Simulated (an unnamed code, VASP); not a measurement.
**TaS2: VASP beside the unnamed code**

```
CELL_PARAMETERS angstrom
3.30770 0.00000 0.00000
-1.65385 2.86456 0.00000
0.00000 0.00000 26.30000
ATOMIC_POSITIONS crystal
S 0.66667 0.33333 0.28062
S 0.66667 0.33333 0.40033
Ta 0.33333 0.66667 0.34043
```

Alike in both runs: task single point; functional PBE; k mesh 12 × 12 × 1; occupations gaussian, width 0.04 eV; no spin polarisation.

|  | VASP | unnamed code |
| --- | --- | --- |
| version | VASP 6.6.1 | unnamed code |
| potentials or method | VASP PAW PBE potentials, release 64 (S, Ta_pv), cutoff 400 eV | scalar-relativistic, plane waves, PAW |
| valence electrons in the cell | 23 | 25 |

```csv
,VASP,unnamed code,unnamed code less VASP
gap on the k mesh at the Fermi level (eV),none,none,-
rms of the force components (eV/Å),0.012,0.012,-0.0001
```

A gap of «none» marks a metal or a gap that the smearing closes. With one functional, cell and mesh, what is left measures potentials, basis and numerics. VASP's potentials hold 23 valence electrons a cell and the unnamed code's 25, so a difference there can come from the potentials and not from the codes. The unnamed code's warnings: xc potential rough in thin density.

Spin-orbit coupling is off throughout.

Cost of the runs:

|  | VASP | unnamed code |
| --- | --- | --- |
| wall time | not given | 3.2 s |
| run on | 1 core | 2 threads |
| processor | Intel Xeon Platinum 8375C (Ice Lake) | Intel Xeon 6975P-C (Granite Rapids) |
| launch command | `mpirun -np 1 vasp_std > vasp.out` | `dft run input.yaml --threads 2 --pin off --max-ram 5120MiB --backend cpu --events-out ev --progress --plain --runs-dir out` |

Each time is that of a single run on a shared host, so it is rough. A run may also have computed things that aren't shown. The unnamed code was a development build. These times show the scale of the cost.
